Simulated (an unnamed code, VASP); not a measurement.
One calculation of PbSe, two programs

```xyz
2
Lattice="0.0000 3.0887 3.0887 3.0887 0.0000 3.0887 3.0887 3.0887 0.0000" Properties=species:S:1:pos:R:3 pbc="T T T"
Pb    0.0000    0.0000    0.0000
Se    3.0887    3.0887    3.0887
```

Alike in both runs: task single point; functional r2SCANh; k mesh 6 × 6 × 6; no spin polarisation.

```csv
,VASP,unnamed code
version,VASP 6.6.1,unnamed code
potentials or method,"VASP PAW PBE potentials, release 64 (Pb_d, Se)","plane waves, PAW"
plane-wave cutoff (eV),520,500
occupations,"gaussian, width 0.01 eV",fixed
valence electrons in the cell,20,30
```

```csv
,VASP,unnamed code,unnamed code less VASP
gap on the k mesh at the Fermi level (eV),1.03,1.01,-0.021
pressure (GPa),-0.3,-0.2,+0.05
```

VASP's potentials were made for PBE, not for r2SCANh. VASP's potentials hold 20 valence electrons a cell and the unnamed code's 30, so a difference there can come from the potentials and not from the codes. The unnamed code's warnings: stress exchange threshold loose, stress scf threshold loose.

Neither program's run includes spin-orbit coupling.

Time and hardware:

- unnamed code: 61 s of wall time on 4 threads of an Arm Neoverse V1, started by `dft run input.yaml --threads 4 --pin off --max-ram 7372MiB --backend cpu --events-out ev --progress --plain --runs-dir out`.

Each run was timed once on a shared host, so it is rough. A run may also have computed things that aren't shown. The unnamed code was a development build. These times show the scale of the cost.
